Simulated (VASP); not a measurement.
# MgS: single point with PBE

MgS:

```
Mg S
1.0
     0.00000    2.47157    2.66669
     2.47157    0.00000    2.66669
     2.47157    2.47157    0.00000
Mg S
1 1
Cartesian
  0.0000 0.0000 0.0000
  2.4716 2.4716 2.6667
```

This cell differs from its parent crystal: strain -0.050 along x and y, +0.025 along z.

| Property | Result |
| --- | --- |
| Program | VASP 6.6.1 |
| Task | single point |
| Functional | PBE |
| Potentials or basis | VASP PAW PBE potentials, release 64 (Mg, S) |
| Cutoff | 600 eV |
| k mesh | 8 × 8 × 8 |
| Occupations | gaussian, width 0.05 eV |
| Spin | no spin polarisation |
| Dipole correction | no |
| Further INCAR settings | ALGO = Normal; EDIFF = 1e-06; NBANDS = 11 |

```
Pressure               : 9.1 GPa
Band gap on the k mesh : 2.67 eV (least direct gap 4.17 eV)
```

Stress tensor (GPa, compression positive):
```
12.83  0.00  0.00
 0.00 12.83  0.00
 0.00  0.00  1.78
```

Levels at points of the mesh, in eV from the valence-band top:
| k point | band 2 | band 3 | band 4 | band 5 | band 6 | band 7 |
| --- | --- | --- | --- | --- | --- | --- |
| (0.00, 0.00, 0.00) | -0.26 | -0.26 | 0.00 | 4.17 | 7.21 | 8.04 |
| (0.50, 0.00, 0.00) | -5.43 | -1.00 | -0.72 | 4.39 | 6.58 | 7.28 |
| (0.50, 0.50, 0.00) | -4.84 | -1.77 | -1.77 | 3.16 | 4.16 | 12.09 |
| (0.50, 0.00, 0.50) | -4.75 | -2.48 | -1.81 | 2.67 | 3.92 | 12.79 |

Wall time 21 s on 1 thread of Intel Xeon 8259CL, with other jobs on the host, peak memory 0.18 GiB.

Caveat: the cell differs from its parent crystal (strain -0.050 along x and y, +0.025 along z); the stress differs along the axes, from 2 to 13 GPa. A k mesh can miss the band edges.
